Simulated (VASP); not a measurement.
# MgH20Cl2O10 in VASP: further runs

MgH20Cl2O10 is run at these levels: PBEsol; tasks: single point.

Program: VASP 6.6.1. These are calculated values, not measurements. Logs are shortened: lines on timing, memory, paths and dates and some standing lists are left out, and cuts for length are marked.

### 1 The cell of the first run

The cell holds a disordered packing, 33 atoms: a = 7.384 Å, b = 7.384 Å, c = 7.384 Å, α = 90.00°, β = 90.00°, γ = 90.00°.

### 2 Single point, PBEsol

INCAR reads:

```
PREC     = Accurate       # precision mode
ENCUT    = 520            # plane-wave cutoff, eV
EDIFF    = 1E-6           # SCF threshold, eV
ISMEAR   = -1             # smearing method
SIGMA    = 0.05           # smearing width, eV
LREAL    = Auto         
LASPH    = True           # aspherical terms in the spheres
NELM     = 120            # most SCF steps
ALGO     = Normal         # electronic algorithm
ISIF     = 2              # what is computed and relaxed
LWAVE    = False          # write WAVECAR
LCHARG   = False          # write CHGCAR
GGA      = PS             # functional
NBANDS   = 70             # bands
GGA_COMPAT= False
```

KPOINTS reads:

```
regular mesh
0
Gamma
  1 1 1
```

POSCAR reads:

```
MgH20Cl2O10
1.0
    7.3839930000      0.0000000000      0.0000000000
    0.0000000000      7.3839930000      0.0000000000
    0.0000000000      0.0000000000      7.3839930000
O H Mg Cl
10 20 1 2
Direct
    0.6487411350      0.2680934286      0.0662514171
    0.0873240264     -0.2077737614      0.1600218202
    0.2906151184      0.5228742768      0.5223054789
    0.3732939617      0.4695968699      0.1498647141
    0.5762193978      0.8057429090      0.1216550449
    0.9043751802      0.0716685403      0.9139905739
    0.2723594131      0.2557153020      0.7753393049
    0.5628661891      0.5743775759      0.8086410699
    0.7435272487      0.5896674062      0.3618502889
    0.3018014779      0.9959110200      0.3509618712
    0.7091556019      0.3112408151     -0.0377031777
    0.6820293573      0.1381230995      0.0642335387
    0.1453278734     -0.1192308823      0.2403577577
    0.0018011935     -0.1280337075      0.0975623893
    0.2116063761      0.6037112982      0.5848597094
    0.2509346908      0.3995263809      0.5689604527
    0.3629607991      0.5142339653      0.2810674387
    0.4647214590      0.3780745729      0.1134345604
    0.6694210030      0.7748653066      0.0320829123
    0.5771944800      0.6913738949      0.2110375782
    0.9826526109     -0.0198402138      0.8678908553
    0.9541856283      0.1678360204      0.8421866055
    0.2680934286      0.3424434449      0.8747435161
    0.2919152280      0.1231853822      0.8000143012
    0.5063926794      0.5488629255      0.6901414993
    0.6865526552      0.5283861997      0.8022217789
    0.7972109399      0.7124600470      0.4007316908
    0.8195024020      0.4763141027      0.3979147868
    0.4229825245      0.9891531587      0.2994314865
    0.3131638938      1.0124603314      0.4774787842
    0.2759347145      0.6509215271     -0.0123104125
    0.2335186396      0.8652906361      0.7595754763
    0.9656834723      0.5088710133      0.8328420680
```

Potentials or basis: VASP PAW PBE potentials, release 64 (O, H, Mg, Cl).

Started as:

```
> cat potpaw_PBE.64/O/POTCAR potpaw_PBE.64/H/POTCAR potpaw_PBE.64/Mg/POTCAR potpaw_PBE.64/Cl/POTCAR > POTCAR
> mpirun -np 1 vasp_gam > vasp.out
```

OUTCAR:

```text
PREC = Accurate
   ENCUT = 520
   EDIFF = 1E-6
   ISMEAR = -1
   LREAL = Auto
   LASPH = True
   NELM = 120
   ISIF = 2
   GGA = PS

 ion  position               nearest neighbor table
   1  0.649  0.268  0.066-  11 0.94  12 0.99
   2  0.087  0.792  0.160-  14 0.98  13 0.98  31 2.16
   3  0.291  0.523  0.522-  15 0.95  16 1.02
   4  0.373  0.470  0.150-  18 0.99  17 1.03  31 1.93
   5  0.576  0.806  0.122-  19 0.98  20 1.07  31 2.68
   6  0.904  0.072  0.914-  21 0.95  22 0.96
   7  0.272  0.256  0.775-  23 0.97  24 1.01
   8  0.563  0.574  0.809-  26 0.98  25 0.99  31 2.56
   9  0.744  0.590  0.362-  27 1.03  28 1.04
  10  0.302  0.996  0.351-  30 0.95  29 0.97
  11  0.709  0.311  0.962-   1 0.94
  12  0.682  0.138  0.064-   1 0.99
  13  0.145  0.881  0.240-   2 0.98
  14  0.002  0.872  0.098-   2 0.98
  15  0.212  0.604  0.585-   3 0.95
  16  0.251  0.400  0.569-   3 1.02
[... 12 lines left out ...]
  29  0.423  0.989  0.299-  10 0.97
  30  0.313  0.012  0.477-  10 0.95
  31  0.276  0.651  0.988-   4 1.93   2 2.16  32 2.33   8 2.56   5 2.68  33 2.77
  32  0.234  0.865  0.760-  31 2.33
  33  0.966  0.509  0.833-  31 2.77

  LATTYP: Found a simple cubic cell.
 ALAT       =     7.3839930000

  Lattice vectors:

 A1 = (   7.3839930000,   0.0000000000,   0.0000000000)
 A2 = (   0.0000000000,   7.3839930000,   0.0000000000)
 A3 = (   0.0000000000,   0.0000000000,   7.3839930000)

Analysis of symmetry for initial positions (statically):
=====================================================================
 Subroutine PRICEL returns:
 Original cell was already a primitive cell.

 Routine SETGRP: Setting up the symmetry group for a
 simple cubic supercell.

 Subroutine GETGRP returns: Found  1 space group operations
 (whereof  1 operations were pure point group operations)
 out of a pool of 48 trial point group operations.

The static configuration has the point symmetry C_1 .

Analysis of symmetry for dynamics (positions and initial velocities):
=====================================================================
 Subroutine PRICEL returns:
 Original cell was already a primitive cell.

 Routine SETGRP: Setting up the symmetry group for a
 simple cubic supercell.

 Subroutine GETGRP returns: Found  1 space group operations
 (whereof  1 operations were pure point group operations)
 out of a pool of 48 trial point group operations.

The dynamic configuration has the point symmetry C_1 .

 Subroutine INISYM returns: Found  1 space group operations
 (whereof  1 operations are pure point group operations),
 and found     1 'primitive' translations

----------------------------------------------------------------------------------------

                                     Primitive cell

  volume of cell :     402.6001

  direct lattice vectors                    reciprocal lattice vectors
     7.383993000  0.000000000  0.000000000     0.135428081  0.000000000  0.000000000
     0.000000000  7.383993000  0.000000000     0.000000000  0.135428081  0.000000000
     0.000000000  0.000000000  7.383993000     0.000000000  0.000000000  0.135428081

  length of vectors
     7.383993000  7.383993000  7.383993000     0.135428081  0.135428081  0.135428081

  position of ions in fractional coordinates (direct lattice)
     0.648741135  0.268093429  0.066251417
     0.087324026  0.792226239  0.160021820
     0.290615118  0.522874277  0.522305479
     0.373293962  0.469596870  0.149864714
     0.576219398  0.805742909  0.121655045
     0.904375180  0.071668540  0.913990574
[... 25 lines left out ...]
     0.233518640  0.865290636  0.759575476
     0.965683472  0.508871013  0.832842068

  ion indices of the primitive-cell ions
   primitive index   ion index
                 1           1
                 2           2
                 3           3
                 4           4
                 5           5
                 6           6
[... 25 lines left out ...]
                32          32
                33          33

[... 49 lines left out ...]
   TEBEG  =    0.0;   TEEND  =   0.0 temperature during run
   PSTRESS=    0.0 pullay stress
   NELECT =      96.0000    total number of electrons
   NUPDOWN=      -1.0000    fix difference up-down
   EMIN   =  10.00;   EMAX   =-10.00  energy-range for DOS
   EFERMI =   0.00;   METHOD = LEGACY
   ISMEAR =    -1;   SIGMA  =   0.05  broadening in eV -4-tet -1-fermi 0-gaus
   EFERMI_NEDOS =   21; number of points for ismear=-14 and -15
   IALGO  =     38    algorithm
   IMIX   =      4    mixing-type and parameters
     AMIX     =   0.40;   BMIX     =  1.00
     AMIX_MAG =   1.60;   BMIX_MAG =  1.00
  volume/ion in A,a.u.               =      12.20        82.33
  Fermi-wavevector in a.u.,A,eV,Ry     =   1.015174  1.918401 14.021878  1.030579
  Thomas-Fermi vector in A             =   2.148445
   LORBIT       =      0    0 simple, 1 ext, 2 COOP (PROOUT), +10 PAW based schemes
   GGA     = PS    functional components
   LHFCALC =     F    Hartree Fock is set to
   AEXX    =    0.0000 exact exchange contribution
   IVDW    =     0    specifies the selected vdW correction
   LEPSILON=     F    determine dielectric tensor
   LRPA    =     F    only Hartree local field effects (RPA)
 non-spin polarized calculation
  energy-cutoff  :      520.00
  volume of cell :      402.60
 maximum number of plane-waves:      5414
 NGX is ok and might be reduce to    54

 number of electron      96.0000007 magnetization

 Free energy of the ion-electron system (eV)
  ---------------------------------------------------
  ext. energy  EPLUGINS =         0.00000000
  ---------------------------------------------------
  free energy    TOTEN  =      -156.94037993 eV

  energy without entropy =     -156.94037993  energy(sigma->0) =     -156.94037993

 E-fermi :  -1.3163     XC(G=0):  -6.7443

 val. band max:       -2.5889816037   @ k =   0.0000   0.0000   0.0000
 cond. band min:       1.1706918144   @ k =   0.0000   0.0000   0.0000
 fundamental gap:      3.7596734182
 Fermi energy:        -1.3163353556

 k-point     1 :       0.0000    0.0000    0.0000
  band No.  band energies     occupation
      1     -22.5425      2.00000
      2     -22.2677      2.00000
      3     -22.0930      2.00000
      4     -21.9737      2.00000
      5     -21.7385      2.00000
      6     -21.6181      2.00000
[... 52 lines left out ...]
     59       5.7974      0.00000
     60       5.8230      0.00000
 [bands above 60 left out]

------------------------ aborting loop because EDIFF is reached ----------------------------------------

  FORCE on cell =-STRESS in cart. coord.  units (eV):
  Direction    XX          YY          ZZ          XY          YZ          ZX
  --------------------------------------------------------------------------------------
  -------------------------------------------------------------------------------------
  Total       -2.1499039     -1.8066854      1.3657542     -0.9671919      0.0089153     -0.6218401
  in kB       -8.5557051     -7.1898409      5.4351221     -3.8490133      0.0354791     -2.4746597
  external PRESSURE =      -3.4368080 kB  Pullay stress =       0.0000000 kB

 VOLUME and BASIS-vectors are now :
 -----------------------------------------------------------------------------
  energy-cutoff  :      520.00
  volume of cell :      402.60
      direct lattice vectors                 reciprocal lattice vectors
     7.383993000  0.000000000  0.000000000     0.135428081  0.000000000  0.000000000
     0.000000000  7.383993000  0.000000000     0.000000000  0.135428081  0.000000000
     0.000000000  0.000000000  7.383993000     0.000000000  0.000000000  0.135428081

 POSITION                                       TOTAL-FORCE (eV/Angst)
 -----------------------------------------------------------------------------------
      4.79030      1.97960      0.48920        -1.146554     -1.276330      1.684103
      0.64480      5.84979      1.18160        -0.194654     -0.419434     -0.570768
      2.14590      3.86090      3.85670         0.785297     -2.025006     -0.728529
      2.75640      3.46750      1.10660        -1.407384      1.374681      0.797429
      4.25480      5.94960      0.89830        -0.678545     -1.678040      1.606073
      6.67790      0.52920      6.74890        -0.972382     -0.160268      0.790318
[... 25 lines left out ...]
      1.72430      6.38930      5.60870         0.131437     -0.032616     -0.239471
      7.13060      3.75750      6.14970         0.442385      0.049763      0.257421
 -----------------------------------------------------------------------------------
    total drift:                                0.003739     -0.009021     -0.000212

  FREE ENERGIE OF THE ION-ELECTRON SYSTEM (eV)
  ---------------------------------------------------
  free  energy   TOTEN  =      -156.9403799296 eV

  energy  without entropy=     -156.9403799296  energy(sigma->0) =     -156.94037993
```

Wall time 1.9 min (1 thread of Intel Xeon (Emerald Rapids), shared host); peak memory 0.4 GiB.

What came out:

```yaml
Free_energy: -156.9404 eV
Pressure: -0.3 GPa
Largest_force: 2.915 eV/Å
Band_gap_on_the_k_mesh: 3.76 eV
```

Forces in eV/Å, atoms in the order of the input:
```
O   -1.147 -1.276  1.684
O   -0.195 -0.419 -0.571
O    0.785 -2.025 -0.729
O   -1.407  1.375  0.797
O   -0.679 -1.678  1.606
O   -0.972 -0.160  0.790
O    0.144 -0.250 -1.200
O   -1.379  0.239 -0.176
O    1.109 -0.075  0.897
O   -0.243  0.077 -1.642
H    0.973  0.928 -1.392
H   -0.176  0.475  0.027
H    1.015  0.355  0.889
H   -0.174 -0.180 -0.344
H   -0.924  1.156  0.558
H    0.534  0.844 -0.082
H    0.131 -1.347 -0.555
H    1.134 -0.493  0.488
H   -0.280 -0.101 -0.026
H    0.719  1.941 -1.599
H    0.920 -1.742 -0.658
H    0.250  1.678 -0.208
H   -0.096 -1.126  0.263
H   -0.057  0.880  0.614
H   -0.015  0.087 -0.095
H    0.657  0.065  0.039
H   -0.228 -2.576 -0.341
H   -1.058  2.669 -0.504
H    0.184 -0.131 -0.180
H    0.103  0.016  1.735
Mg  -0.203  0.779 -0.107
Cl   0.131 -0.033 -0.239
Cl   0.442  0.050  0.257
```

Stress tensor (GPa, compression positive):
```
-0.86 -0.38 -0.25
-0.38 -0.72  0.00
-0.25  0.00  0.54
```

Caveat: the k points lie up to 0.85 Å⁻¹ apart; the PAW data sets were made with another functional, which shifts forces and pressure a little.

[end of part 1 of 2]
